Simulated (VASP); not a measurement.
## SiGe: single point with PBE+D3(BJ)

System: SiGe, a slab with vacuum.

```
CELL_PARAMETERS angstrom
3.92065 0.00000 0.00000
-1.96033 3.39538 0.00000
0.00000 0.00000 18.67602
ATOMIC_POSITIONS crystal
Si 0.33333 0.66667 0.27244
Si 0.33333 0.66667 0.49133
Ge 0.66667 0.33333 0.24095
Ge 0.00000 0.00000 0.45984
```

This cell differs from its parent crystal: layers slid over each other.

```json
{
  "Program": "VASP 6.6.1",
  "Task": "single point",
  "Functional": "PBE",
  "Dispersion": "D3(BJ)",
  "Potentials or basis": "VASP PAW PBE potentials, release 64 (Si, Ge_d)",
  "Cutoff": "410 eV",
  "k mesh": "9 × 9 × 1",
  "Occupations": "gaussian, width 0.1 eV",
  "Spin": "no spin polarisation",
  "Dipole correction": "yes",
  "Further INCAR settings": "ALGO = Normal; EDIFF = 1e-06; NBANDS = 26; NELMDL = -8"
}
```

| Quantity | Value |
| --- | --- |
| Largest force | 0.258 eV/Å |
| Band gap on the k mesh | 0.12 eV |
| Dispersion energy per atom | -0.237 eV |

Forces in eV/Å, atoms in the order of the input:
```
Si   0.000  0.000  0.258
Si   0.000  0.000 -0.074
Ge   0.000  0.000 -0.016
Ge   0.000  0.000 -0.167
```

Levels at points of the mesh, in eV from the valence-band top:
```csv
k point,band 15,band 16,band 17,band 18,band 19,band 20,band 21,band 22
"(0.00, 0.00, 0.00)",-0.74,-0.74,-0.65,-0.65,1.28,1.44,2.34,3.56
```

Wall time 89 s on 1 thread of Intel Xeon 8481C (shared host), peak memory 0.32 GiB.

Caveat: the cell differs from its parent crystal (layers slid over each other); semilocal functionals underestimate gaps, and a narrow one can read as zero.
